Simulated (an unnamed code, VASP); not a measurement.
## Two plane-wave programs on CaSe

```xyz
2
Lattice="0.0000 2.9794 2.9794 2.9794 0.0000 2.9794 2.9794 2.9794 0.0000" Properties=species:S:1:pos:R:3 pbc="T T T"
Ca    0.0000    0.0000    0.0000
Se    2.9794    2.9794    2.9794
```

Alike in both runs: task relaxation of cell and atoms; functional LDA; k mesh 8 × 8 × 8; occupations gaussian, width 0.02 eV; no spin polarisation.

```csv
,VASP,unnamed code
version,VASP 6.6.1,unnamed code
potentials or method,"VASP PAW LDA potentials, release 64 (Ca_sv, Se)","scalar-relativistic, plane waves, PAW"
plane-wave cutoff (eV),600,420
valence electrons in the cell,16,26
```

VASP gave:

```
gap on the k mesh at the Fermi level, each at its own relaxed structure (eV)  : 1.71
relaxed volume (Å³/atom)                                                      : 24.40
relaxed length of the cell vector where the two differ most in proportion (Å) : 4.102
```

Q: Estimate the unnamed code's values.

A: gap on the k mesh at the Fermi level, each at its own relaxed structure (eV): 1.72; relaxed volume (Å³/atom): 24.28; relaxed length of the cell vector where the two differ most in proportion (Å): 4.095.

LDA's correlation is that of Perdew and Zunger in VASP and of Perdew and Wang (1992) in the unnamed code. VASP's potentials hold 16 valence electrons a cell and the unnamed code's 26, so a difference there can come from the potentials and not from the codes.

How long it took:

|  | VASP | unnamed code |
| --- | --- | --- |
| wall time | not given | 7.2 s |
| run on | 1 core | 1 thread |
| processor | Intel Xeon Platinum 8375C (Ice Lake) | not recorded |
| launch command | `mpirun -np 1 vasp_std > vasp.out` | `dft run input.yaml --threads 1 --pin off --max-ram 2560MiB --backend cpu --events-out ev --progress --plain --runs-dir out` |

Each time is that of a single run on a host shared with other jobs, which can slow it. The unnamed code's time covers its whole relaxation, of 5 steps. The unnamed code was a development build.
